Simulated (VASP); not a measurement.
# TiO2 (C2/c) in VASP: notebook, part 2 of 2

VASP 6.6.1. Earlier steps stand in the parts before.

## 4. Single point, r2SCAN+D3(BJ)

This run uses another cell than the first one, of 12.65 Å³/atom.

File POSCAR:

```
TiO2
1.0
    2.7763477266     -2.7769940975      0.0000000000
    2.7763477266      2.7769940975      0.0000000000
   -2.7019637729      0.0000000000      4.9212834149
Ti O
2 4
Direct
    0.1341100000      0.8658900000      0.2500000000
    0.8658900000      0.1341100000      0.7500000000
    0.3312200000      0.0887600000      0.6671500000
    0.6687800000      0.9112400000      0.3328500000
    0.9112400000      0.6687800000      0.8328500000
    0.0887600000      0.3312200000      0.1671500000
```

File INCAR.step1:

```
SYSTEM = TiO2
PREC = Accurate
ENCUT = 520
ISMEAR = -1
SIGMA = 0.02
LREAL = .False.
LASPH = .True.
NELM = 80
NBANDS = 33
GGA = PE
ALGO = Normal
EDIFF = 1E-4
LWAVE = .True.
LCHARG = .False.
```

File INCAR.step2:

```
SYSTEM = TiO2
PREC = Accurate
ENCUT = 520
EDIFF = 1E-6
ISMEAR = -1
SIGMA = 0.02
LREAL = .False.
LASPH = .True.
NELM = 80
ALGO = Normal
ISIF = 2
LWAVE = .False.
LCHARG = .False.
METAGGA = R2SCAN
LMIXTAU = .True.
IVDW = 12
VDW_S6 = 1.0
VDW_S8 = 0.78981345
VDW_A1 = 0.49484001
VDW_A2 = 5.73083694
NBANDS = 33
ISTART = 1
```

File KPOINTS:

```
regular mesh
0
Gamma
  6 6 4
  0 0 0
```

Potentials or basis: VASP PAW PBE potentials, release 64 (Ti_sv, O).

Started as:

```sh
$ cat potpaw_PBE.64/Ti_sv/POTCAR potpaw_PBE.64/O/POTCAR > POTCAR
$ cp INCAR.step1 INCAR
$ mpirun -np 1 vasp_std > vasp.out
$ cp INCAR.step2 INCAR
$ mpirun -np 1 vasp_std > vasp.out
```

OUTCAR:

```text
SYSTEM = TiO2
   PREC = Accurate
   ENCUT = 520
   EDIFF = 1E-6
   ISMEAR = -1
   LREAL = .False.
   LASPH = .True.
   NELM = 80
   ISIF = 2
   METAGGA = R2SCAN
   IVDW = 12
   ISTART = 1
 IVDW          = 12

 ion  position               nearest neighbor table
   1  0.134  0.866  0.250-   4 1.98   6 1.98   6 2.03   4 2.03   3 2.05   5 2.05
   2  0.866  0.134  0.750-   5 1.98   3 1.98   5 2.03   3 2.03   6 2.05   4 2.05
   3  0.331  0.089  0.667-   2 1.98   2 2.03   1 2.05
   4  0.669  0.911  0.333-   1 1.98   1 2.03   2 2.05
   5  0.911  0.669  0.833-   2 1.98   2 2.03   1 2.05
   6  0.089  0.331  0.167-   1 1.98   1 2.03   2 2.05

  LATTYP: Found a base centered monoclinic cell.
 ALAT       =     5.5526954532
 B/A-ratio  =     1.0002328134
 C/A-ratio  =     1.0110828889
 COS(beta)  =    -0.4812701284

  Lattice vectors:

 A1 = (   2.7763477266,  -2.7769940975,   0.0000000000)
 A2 = (   2.7763477266,   2.7769940975,   0.0000000000)
 A3 = (  -2.7019637729,   0.0000000000,   4.9212834149)

Analysis of symmetry for initial positions (statically):
=====================================================================
 Subroutine PRICEL returns:
 Original cell was already a primitive cell.

 Routine SETGRP: Setting up the symmetry group for a
 base centered monoclinic supercell.

 Subroutine GETGRP returns: Found  4 space group operations
 (whereof  2 operations were pure point group operations)
 out of a pool of  4 trial point group operations.

The static configuration has the point symmetry S_2 .
 The point group associated with its full space group is C_2h.

Analysis of symmetry for dynamics (positions and initial velocities):
=====================================================================
 Subroutine PRICEL returns:
 Original cell was already a primitive cell.

 Routine SETGRP: Setting up the symmetry group for a
 base centered monoclinic supercell.

 Subroutine GETGRP returns: Found  4 space group operations
 (whereof  2 operations were pure point group operations)
 out of a pool of  4 trial point group operations.

The dynamic configuration has the point symmetry S_2 .
 The point group associated with its full space group is C_2h.

 Subroutine INISYM returns: Found  4 space group operations
 (whereof  2 operations are pure point group operations),
 and found     1 'primitive' translations

----------------------------------------------------------------------------------------

                                     Primitive cell

  volume of cell :      75.8852

  direct lattice vectors                    reciprocal lattice vectors
     2.776347727 -2.776994097  0.000000000     0.180092715 -0.180050797  0.098877458
     2.776347727  2.776994097  0.000000000     0.180092715  0.180050797  0.098877458
    -2.701963773  0.000000000  4.921283415     0.000000000  0.000000000  0.203199027

  length of vectors
     3.926805689  3.926805689  5.614235360     0.273182040  0.273182040  0.203199027

  position of ions in fractional coordinates (direct lattice)
     0.134110000  0.865890000  0.250000000
     0.865890000  0.134110000  0.750000000
     0.331220000  0.088760000  0.667150000
[... 37 lines left out ...]
 Found     47 irreducible k-points:

 Following reciprocal coordinates:
            Coordinates               Weight
  0.000000  0.000000  0.000000      1.000000
  0.166667  0.000000 -0.000000      4.000000
  0.333333  0.000000  0.000000      4.000000
  0.500000  0.000000  0.000000      2.000000
  0.166667  0.166667 -0.000000      2.000000
  0.333333  0.166667  0.000000      4.000000
[... 16 lines left out ...]
 -0.333333  0.166667  0.250000      4.000000
 -0.166667  0.166667  0.250000      4.000000
 [... further k-points ...]
   k-points           NKPTS =     47   k-points in BZ     NKDIM =     47   number of bands    NBANDS=     33
   number of dos      NEDOS =    301   number of ions     NIONS =      6
   total plane-waves  NPLWV =  37800
   dimension x,y,z NGX =    30 NGY =   30 NGZ =   42
   dimension x,y,z NGXF=    60 NGYF=   60 NGZF=   84
   ions per type =               2   4
   NGX,Y,Z   is equivalent  to a cutoff of  12.70, 12.70, 12.44 a.u.
   NGXF,Y,Z  is equivalent  to a cutoff of  25.40, 25.40, 24.87 a.u.
 SYSTEM =  TiO2
   PREC   = accura    normal or accurate (medium, high low for compatibility)
   ISTART =      1    job   : 0-new  1-cont  2-samecut
   ICHARG =      0    charge: 1-file 2-atom 10-const
   ISPIN  =      1    spin polarized calculation?
   LNONCOLLINEAR =      F non collinear calculations
   LSORBIT =      F    spin-orbit coupling
   LASPH  =      T    aspherical Exc in radial PAW
   ENCUT  =  520.0 eV  38.22 Ry    6.18 a.u.   7.30  7.30 10.44*2*pi/ulx,y,z
   NELM   =     80;   NELMIN=  2; NELMDL=  0     # of ELM steps
   EDIFF  = 0.1E-05   stopping-criterion for ELM
   LREAL  =      F    real-space projection
   EDIFFG = 0.1E-04   stopping-criterion for IOM
   NSW    =      0    number of steps for IOM
   IBRION =     -1    ionic relax: 0-MD 1-quasi-New 2-CG
   NFREE  =      0    steps in history (QN), initial steepest desc. (CG)
   ISIF   =      2    stress and relaxation
   ISYM   =      2    0-nonsym 1-usesym 2-fastsym
   POTIM  = 0.5000    time-step for ionic-motion
   TEBEG  =    0.0;   TEEND  =   0.0 temperature during run
   PSTRESS=    0.0 pullay stress
   NELECT =      48.0000    total number of electrons
   NUPDOWN=      -1.0000    fix difference up-down
   EMIN   =  10.00;   EMAX   =-10.00  energy-range for DOS
   EFERMI =   0.00;   METHOD = LEGACY
   ISMEAR =    -1;   SIGMA  =   0.02  broadening in eV -4-tet -1-fermi 0-gaus
   EFERMI_NEDOS =   21; number of points for ismear=-14 and -15
   IALGO  =     38    algorithm
   IMIX   =      4    mixing-type and parameters
     AMIX     =   0.40;   BMIX     =  1.00
     AMIX_MAG =   1.60;   BMIX_MAG =  1.00
  volume/ion in A,a.u.               =      12.65        85.35
  Fermi-wavevector in a.u.,A,eV,Ry     =   1.405302  2.655635 26.869769  1.974872
  Thomas-Fermi vector in A             =   2.527776
   LORBIT       =      0    0 simple, 1 ext, 2 COOP (PROOUT), +10 PAW based schemes
   METAGGA = R2SCAN    functional components
   LHFCALC =     F    Hartree Fock is set to
   AEXX    =    0.0000 exact exchange contribution
   IVDW    =    12    specifies the selected vdW correction
   LEPSILON=     F    determine dielectric tensor
   LRPA    =     F    only Hartree local field effects (RPA)
 non-spin polarized calculation
  energy-cutoff  :      520.00
  volume of cell :       75.89
 maximum number of plane-waves:      2081
 NGX is ok and might be reduce to    30

 number of electron      48.0000002 magnetization

 Free energy of the ion-electron system (eV)
  ---------------------------------------------------
  ext. energy  EPLUGINS =         0.00000000
  ---------------------------------------------------
  free energy    TOTEN  =       -69.40027194 eV

  energy without entropy =      -69.40027194  energy(sigma->0) =      -69.40027194

 E-fermi :   2.6509     XC(G=0): -10.8890

 val. band max:        2.1143545364   @ k =   0.5000   0.5000   0.0000
 cond. band min:       4.3712376525   @ k =   0.0000   0.0000   0.0000
 fundamental gap:      2.2568831161
 Fermi energy:         2.6508928169

 k-point     1 :       0.0000    0.0000    0.0000
  band No.  band energies     occupation
      1     -56.9427      2.00000
      2     -56.9061      2.00000
      3     -32.2198      2.00000
      4     -32.0531      2.00000
      5     -32.0522      2.00000
      6     -32.0092      2.00000
[... 853 lines left out ...]
     32       7.6196      0.00000
     33       7.8448      0.00000

 [... further k-points ...]

------------------------ aborting loop because EDIFF is reached ----------------------------------------

 Edisp (eV)   -0.57903

 E8    (eV) :    -0.1793

  FORCE on cell =-STRESS in cart. coord.  units (eV):
  Direction    XX          YY          ZZ          XY          YZ          ZX
  --------------------------------------------------------------------------------------
  -------------------------------------------------------------------------------------
  Total      -9.25775    -9.26351    -9.57759     0.00000     0.00000    -0.36742
  in kB    -195.46038  -195.58205  -202.21327     0.00000     0.00000    -7.75735
  external pressure =     -197.75 kB  Pullay stress =        0.00 kB

 VOLUME and BASIS-vectors are now :
 -----------------------------------------------------------------------------
  energy-cutoff  :      520.00
  volume of cell :       75.89
      direct lattice vectors                 reciprocal lattice vectors
     2.776347727 -2.776994097  0.000000000     0.180092715 -0.180050797  0.098877458
     2.776347727  2.776994097  0.000000000     0.180092715  0.180050797  0.098877458
    -2.701963773  0.000000000  4.921283415     0.000000000  0.000000000  0.203199027

 POSITION                                       TOTAL-FORCE (eV/Angst)
 -----------------------------------------------------------------------------------
      2.10086      2.03215      1.23032         0.000000      0.005126      0.000000
      0.74987     -2.03215      3.69096         0.000000     -0.005126      0.000000
     -0.63660     -0.67331      3.28323         0.055708     -0.104863     -0.588287
      3.48734      0.67331      1.63805        -0.055708      0.104863      0.588287
      2.13635     -0.67331      4.09869        -0.055708     -0.104863      0.588287
      0.71438      0.67331      0.82259         0.055708      0.104863     -0.588287
 -----------------------------------------------------------------------------------
    total drift:                               -0.000000      0.000000      0.000000

  FREE ENERGIE OF THE ION-ELECTRON SYSTEM (eV)
  ---------------------------------------------------
  free  energy   TOTEN  =       -69.9792984328 eV

  energy  without entropy=      -69.9792984328  energy(sigma->0) =      -69.97929843
```

It took 15 min on 1 thread of Intel Xeon 8259CL, shared host; peak memory 0.26 GiB.

What came out:

```yaml
Free_energy: -69.9793 eV
Pressure: -19.8 GPa
Largest_force: 0.600 eV/Å
Band_gap_on_the_k_mesh: 2.26 eV (least direct gap 2.58 eV)
Dispersion_energy_per_atom: -0.097 eV
```

Forces in eV/Å, atoms in the order of the input:
```
Ti   0.000  0.005  0.000
Ti   0.000 -0.005  0.000
O    0.056 -0.105 -0.588
O   -0.056  0.105  0.588
O   -0.056 -0.105  0.588
O    0.056  0.105 -0.588
```

Stress tensor (GPa, compression positive):
```
-19.55   0.00  -0.78
  0.00 -19.56   0.00
 -0.78   0.00 -20.22
```

Levels at points of the mesh, in eV from the valence-band top:
| k point | band 20 | band 21 | band 22 | band 23 | band 24 | band 25 | band 26 | band 27 | band 28 | band 29 |
| --- | --- | --- | --- | --- | --- | --- | --- | --- | --- | --- |
| (0.00, 0.00, 0.00) | -0.83 | -0.82 | -0.78 | -0.40 | -0.39 | 2.26 | 2.86 | 3.77 | 3.78 | 3.83 |
| (0.50, 0.00, 0.00) | -1.86 | -1.69 | -0.99 | -0.81 | -0.65 | 3.25 | 3.37 | 3.37 | 3.59 | 4.04 |
| (0.50, 0.50, 0.00) | -2.32 | -2.04 | -1.78 | -0.02 | 0.00 | 3.24 | 3.27 | 3.49 | 3.80 | 4.56 |
| (0.00, 0.00, 0.50) | -1.33 | -1.28 | -1.28 | -0.16 | -0.16 | 2.55 | 2.55 | 3.63 | 3.63 | 4.02 |
| (0.50, 0.00, 0.50) | -1.78 | -1.71 | -0.99 | -0.80 | -0.65 | 3.12 | 3.44 | 3.48 | 3.49 | 4.11 |
| (0.50, 0.50, 0.50) | -2.46 | -1.91 | -1.91 | -0.02 | -0.02 | 3.26 | 3.26 | 3.65 | 3.65 | 4.59 |

Caveat: the cell stands under tension; the PAW data sets were made with another functional, which shifts forces and pressure a little. A k mesh can miss the band edges.

## 5. The runs side by side

| cell | gap on the mesh (eV) | pressure (GPa) | largest force (eV/Å) |
| --- | --- | --- | --- |
| a = 3.827, b = 3.827, c = 5.472 Å, angles 109.9, 109.9, 90.0°, 6 atoms | 2.46 | -6.7 | 0.20 |
| a = 3.878, b = 3.878, c = 5.544 Å, angles 109.9, 109.9, 90.0°, 6 atoms | 2.36 | -13.9 | 0.41 |
| a = 3.927, b = 3.927, c = 5.614 Å, angles 109.9, 109.9, 90.0°, 6 atoms | 2.26 | -19.8 | 0.60 |

Alike in all rows: task single point; level r2SCAN+D3(BJ); potentials or basis VASP PAW PBE potentials, release 64 (Ti_sv, O); no spin polarisation; k mesh 6 × 6 × 4; cutoff (eV) 520; smearing fermi-dirac 0.02 eV.

Caveats: the cell stands under tension; the PAW data sets were made with another functional, which shifts forces and pressure a little.

Absolute energies hang on the potentials; compare differences alone.
